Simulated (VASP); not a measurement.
Wanted: the native input for a VASP 6.6.1 run.

```yaml
Task: single point
Functional: PBE
Dispersion: D3(BJ)
Potentials_or_basis: VASP PAW PBE potentials, release 64 (In_d, Sb)
Cutoff: 400 eV
k_mesh: 6 × 6 × 1
Occupations: gaussian, width 0.05 eV
Spin: no spin polarisation
Dipole_correction: yes
Further_INCAR_settings: ALGO = Normal; EDIFF = 1e-06; NBANDS = 26; NELMDL = -8
```

The structure of InSb lies in POSCAR:

```
InSb
1.0
    4.6453219063      0.0000000000      0.0000000000
   -2.3226609532      4.0229667796      0.0000000000
    0.0000000000      0.0000000000     19.0491162848
In Sb
2 2
Direct
    0.3333333333      0.6666666667      0.2768925374
    0.3333333333      0.6666666667      0.5012892011
    0.6666666667      0.3333333333      0.2362314310
    0.6666666667      0.3333333333      0.4606280948
```

One way to write it, as run:

INCAR

```
ALGO = Normal
DIPOL = 0.5 0.5 0.369
EDIFF = 1E-6
ENCUT = 400
GGA = PE
GGA_COMPAT = F
IDIPOL = 3
ISIF = 2
ISMEAR = 0
IVDW = 12
LASPH = T
LCHARG = F
LDIPOL = T
LREAL = F
LWAVE = F
NBANDS = 26
NELM = 120
NELMDL = -8
PREC = Accurate
SIGMA = 0.05
```

KPOINTS

```
k-points
0
Gamma
  6 6 1
```

Potentials or basis: VASP PAW PBE potentials, release 64 (In_d, Sb).

Run with:

```bash
$ cat potpaw_PBE.64/In_d/POTCAR potpaw_PBE.64/Sb/POTCAR > POTCAR
$ mpirun -np 1 vasp_std > vasp.out
```

It gave:

```
Largest force              : 0.169 eV/Å
Band gap on the k mesh     : 0.05 eV, indirect (least direct gap 0.06 eV)
Dispersion energy per atom : -0.204 eV
```

Caveat: spin-orbit coupling is left out, which moves the levels of the heavy elements.

Wall time 68 s on 1 thread of Intel(R) Xeon(R) Platinum 8559C (Emerald Rapids), with other jobs on the host, peak memory 0.34 GiB.
